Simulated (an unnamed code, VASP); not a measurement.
## MgSe: VASP beside the unnamed code

```
Mg Se
1.0
     5.17734    0.00000    0.00000
    -2.58867    4.48371    0.00000
     0.00000    0.00000    4.66452
Mg Se
1 1
Direct
  0.00000 0.00000 0.50000
  0.00000 0.00000 0.00000
```

Alike in both runs: functional PBE; k mesh 4 × 4 × 4; occupations gaussian, width 0.15 eV; no spin polarisation.

The unnamed code relaxed the structure, and its values are those at the end. VASP's run is a single point on that final structure, the one shown.

|  | VASP | unnamed code |
| --- | --- | --- |
| version | VASP 6.6.1 | unnamed code |
| potentials or method | VASP PAW PBE potentials, release 64 (Mg, Se), cutoff 600 eV | scalar-relativistic, plane waves, PAW |
| valence electrons in the cell | 8 | 26 |

VASP gave:

| Quantity | Value |
| --- | --- |
| gap on the k mesh at the Fermi level (eV) | 1.08 |
| least direct gap on the mesh (eV) | 1.35 |
| pressure (GPa) | 0.3 |

Task: Which values does the unnamed code return?

Result: gap on the k mesh at the Fermi level (eV): 1.09; least direct gap on the mesh (eV): 1.35; pressure (GPa): 0.3.

The functional is the same, so the differences come from potentials, cutoffs and numerics. VASP's potentials hold 8 valence electrons a cell and the unnamed code's 26, so a difference there can come from the potentials and not from the codes.

Run times:

- unnamed code: 16 s of wall time on 1 thread of an Intel Xeon at 2.3 GHz, started by `dft run input.yaml --threads 1 --pin off --max-ram 2304MiB --backend cpu --events-out ev --progress --plain --runs-dir out`.

Each run was timed once on a host shared with other jobs, which can slow it. The unnamed code's time covers its whole relaxation, of 12 steps. The unnamed code was a development build.
